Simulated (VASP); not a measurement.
Here is a VASP 6.6.1 calculation.

Contents of INCAR:

```
ALGO     = Normal         # electronic algorithm
EDIFF    = 1E-6           # SCF threshold, eV
ENCUT    = 600            # plane-wave cutoff, eV
GGA      = PE             # functional
GGA_COMPAT= F            
ISIF     = 2              # what is computed and relaxed
ISMEAR   = 0              # smearing method
LASPH    = T              # aspherical terms in the spheres
LCHARG   = T              # write CHGCAR
LELF     = T              # ELF
LREAL    = F              # projectors in reciprocal space
LVHAR    = T            
LWAVE    = F              # write WAVECAR
NBANDS   = 25             # bands
NELM     = 120            # most SCF steps
PREC     = Accurate       # precision mode
SIGMA    = 0.1            # smearing width, eV
```

File KPOINTS:

```
k-points
0
Gamma
  6 6 8
```

File POSCAR:

```
SiO2
1.0
    4.2309944861      0.0000000000      0.0000000000
    0.0000000000      4.2309944861      0.0000000000
    0.0000000000      0.0000000000      2.6919924602
Si O
2 4
Direct
    0.0000000000      0.0000000000      0.0000000000
    0.5000000000      0.5000000000      0.5000000000
    0.3066743340      0.3066743340      0.0000000000
    0.6933256660      0.6933256660      0.0000000000
    0.1933256660      0.8066743340      0.5000000000
    0.8066743340      0.1933256660      0.5000000000
```

Potentials or basis: VASP PAW PBE potentials, release 64 (Si, O).

The run is started by

```console
$ cat potpaw_PBE.64/Si/POTCAR potpaw_PBE.64/O/POTCAR > POTCAR
$ mpirun -np 1 vasp_std > vasp.out
```

(1) What does it give for the pressure?

(2) Estimate the largest force.

(3) What does it give for the band gap on the k mesh?

## Answers

(1) 0.0 GPa.

(2) 0.014 eV/Å.

(3) 5.04 eV.

The PBE single point behind this (6 atoms in its input) needed 53 s on one MPI rank of Intel Xeon 8259CL. The host was shared with other jobs.
